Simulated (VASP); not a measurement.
Crystal: Mg3Sn2N2.

```
Mg Sn N
1.0
     2.77500    1.60215    4.56667
    -2.77500    1.60215    4.56667
     0.00000   -3.20429    4.56667
Mg Sn N
3 2 2
Direct
  0.00000 0.00000 0.50000
  0.50000 0.00000 0.00000
  0.00000 0.50000 0.00000
  0.50000 0.50000 0.50000
  0.00000 0.00000 0.00000
  0.28200 0.28200 0.28200
  0.71800 0.71800 0.71800
```

```yaml
Program: VASP 6.6.1
Task: relaxation of cell and atoms
Functional: PBE
Potentials_or_basis: VASP PAW PBE potentials, release 64 (Mg, Sn_d, N)
Cutoff: 600 eV
k_mesh: 4 × 4 × 4
Occupations: gaussian, width 0.2 eV
Spin: no spin polarisation
```

At the start: pressure 5.2 GPa; volume 17.40 Å³/atom.

**Question.** Where does the relaxation end?

**Answer.** Over 13 steps the energy falls by 316.1 meV/atom and the volume is 20.70 Å³/atom (+19.0 %); space group R-3m (No. 166, to 0.1 Å) before and after.

Step by step:
```
step  energy change (eV)  largest force (eV/Å)  pressure (GPa)  volume (Å³)
   1              0.0000                1.1989            5.22       121.82
   2             -0.5937                1.1002            0.25       131.89
   3             -0.7361                1.1435           -1.87       138.27
   4             -0.8112                1.4995           -4.83       151.16
   5             -1.4094                1.2091           -2.51       147.00
   6             -1.8092                0.8913            8.64       130.96
   7             -1.9872                0.4898            1.55       139.35
   8             -2.0563                0.1505            3.24       136.81
   9             -2.0587                0.0296            4.22       135.48
  10             -2.0877                0.5832            1.28       145.07
  11             -2.1736                0.2558            2.30       140.90
  12             -2.2044                0.1658           -0.80       146.88
  13             -2.2126                0.0431            0.12       144.93
```

Final structure:
```
CELL_PARAMETERS angstrom
3.48294 2.01088 3.44878
-3.48294 2.01088 3.44878
0.00000 -4.02175 3.44878
ATOMIC_POSITIONS crystal
Mg 0.00000 0.00000 0.50000
Mg 0.50000 0.00000 0.00000
Mg 0.00000 0.50000 0.00000
Sn 0.50000 0.50000 0.50000
Sn 0.00000 0.00000 0.00000
N 0.23715 0.23715 0.23715
N 0.76285 0.76285 0.76285
```

Caveat: the volume moved by over 15 % at a fixed basis, so the end points are rough; the relaxation stopped at a loose force limit of 0.08 eV/Å, so its end isn't a converged minimum.

The PBE cell relaxation behind this (7 atoms in its input) took 5.3 min of wall time on one MPI rank of Intel Xeon 6975P-C (Granite Rapids). Command: `mpirun -np 1 vasp_std > vasp.out`. The host was shared with other jobs.
